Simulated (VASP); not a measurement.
ScIr, 2 atoms in the cell. The structure is cubic, space group Pm-3m (No. 221). Conventional cell: a = 3.212 Å, b = 3.212 Å, c = 3.212 Å, α = 90.00°, β = 90.00°, γ = 90.00°. Sc (site symmetry m-3m) has 8 Ir at 2.78 Å and 6 Sc at 3.21 Å within 3.7 Å. Within 3.7 Å of Ir (site symmetry m-3m) lie 8 Sc at 2.78 Å and 6 Ir at 3.21 Å. 

- Program: VASP 6.6.1
- Task: single point
- Functional: r2SCAN
- Potentials or basis: VASP PAW PBE potentials, release 64 (Sc_sv, Ir)
- Cutoff: 550 eV
- k mesh: 13 × 13 × 13
- Occupations: fermi-dirac, width 0.05 eV
- Spin: no spin polarisation
- Dipole correction: no
- Further INCAR settings: ALGO = Normal; EDIFF = 1e-06; NBANDS = 17

Potentials or basis: VASP PAW PBE potentials, release 64 (Sc_sv, Ir).

Command:

```sh
$ cat potpaw_PBE.64/Sc_sv/POTCAR potpaw_PBE.64/Ir/POTCAR > POTCAR
$ cp INCAR.step1 INCAR
$ mpirun -np 1 vasp_std > vasp.out
$ cp INCAR.step2 INCAR
$ mpirun -np 1 vasp_std > vasp.out
```

Hardware: 1 thread of Intel Xeon 8481C, on a shared host.

Question: How long does it take, and how much memory?

Answer: Wall time 3.3 min on 1 thread of Intel Xeon 8481C, on a shared host, peak memory 0.21 GiB. Counts: k points 84.
